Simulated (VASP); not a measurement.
AgPt3, 4 atoms in the cell. The structure is cubic, space group Pm-3m (No. 221). The conventional cell has a = 4.824 Å, b = 4.824 Å, c = 4.824 Å, α = 90.00°, β = 90.00°, γ = 90.00°. Within 3.2 Å of Ag (site symmetry m-3m) lie 6 Pt at 2.41 Å. Within 3.2 Å of Pt (site symmetry 4/mmm) lie 2 Ag at 2.41 Å. 

* Program: VASP 6.6.1
* Task: single point
* Functional: LDA
* Potentials or basis: VASP PAW LDA potentials, release 64 (Ag, Pt)
* Cutoff: 500 eV
* k mesh: 4 × 4 × 4
* Occupations: methfessel-paxton, width 0.1 eV
* Spin: no spin polarisation
* Dipole correction: no
* Further INCAR settings: ALGO = Normal; EDIFF = 1e-06; NBANDS = 28

Potentials or basis: VASP PAW LDA potentials, release 64 (Ag, Pt).

Run with:

```sh
$ cat potpaw_LDA.64/Ag/POTCAR potpaw_LDA.64/Pt/POTCAR > POTCAR
$ mpirun -np 1 vasp_std > vasp.out
```

Hardware: 1 thread of Intel Xeon 8481C, with other jobs on the host.

Question: How long does it take, and how much memory?

Answer: It took 12 s on 1 thread of Intel Xeon 8481C, on a shared host, peak memory 0.18 GiB. Counts: scf iterations 13, k points 10.
